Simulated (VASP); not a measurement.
A run of VASP 6.6.1 is set up as follows.

Contents of INCAR:

```
PREC = Accurate
ENCUT = 750
EDIFF = 1E-6
ISMEAR = 0
SIGMA = 0.1
LREAL = False
LASPH = True
NELM = 200
ALGO = Normal
ISIF = 2
LWAVE = False
LCHARG = False
ISPIN = 2
MAGMOM = 0 0 0 0 0 0 1 1 1 1
LORBIT = 11
GGA = PE
NBANDS = 36
GGA_COMPAT = False
```

File KPOINTS:

```
Automatic mesh
0
Gamma
  4 4 4
```

The input POSCAR:

```
Li3O2
1.0
    4.9055531423      0.0000000000      0.0000000000
    0.0000000000      4.9055531423      0.0000000000
    0.0000000000      0.0000000000      4.9055531423
Li O
6 4
Direct
    0.0000000000      0.5000000000      0.5000000000
    0.0000000000      0.5000000000      0.0000000000
    0.5000000000      0.0000000000      0.5000000000
    0.0000000000      0.0000000000      0.5000000000
    0.5000000000      0.0000000000      0.0000000000
    0.5000000000      0.5000000000      0.0000000000
    0.2500000000      0.2500000000      0.2500000000
    0.2500000000      0.7500000000      0.7500000000
    0.7500000000      0.7500000000      0.2500000000
    0.7500000000      0.2500000000      0.7500000000
```

Potentials or basis: VASP PAW PBE potentials, release 64 (Li_sv, O).

Command:

```sh
$ cat potpaw_PBE.64/Li_sv/POTCAR potpaw_PBE.64/O/POTCAR > POTCAR
$ mpirun -np 1 vasp_std > vasp.out
```

Task: Predict the pressure.

Result: -9.5 GPa.

Task: Predict the net moment.

Result: 2.00 μB per cell.

Task: Predict the site moments.

Result: Li -0.00; O +0.41 μB.

Task: What does it give for the band gap on the k mesh?

Result: Zero (filled and empty bands overlap).

Caveat: the cell stands under tension.

Run time: the PBE single point behind this (10 atoms in its input) took 3.2 min of wall time on one MPI rank of virtual AMD Turin. The host was shared with other jobs, which can slow a run.
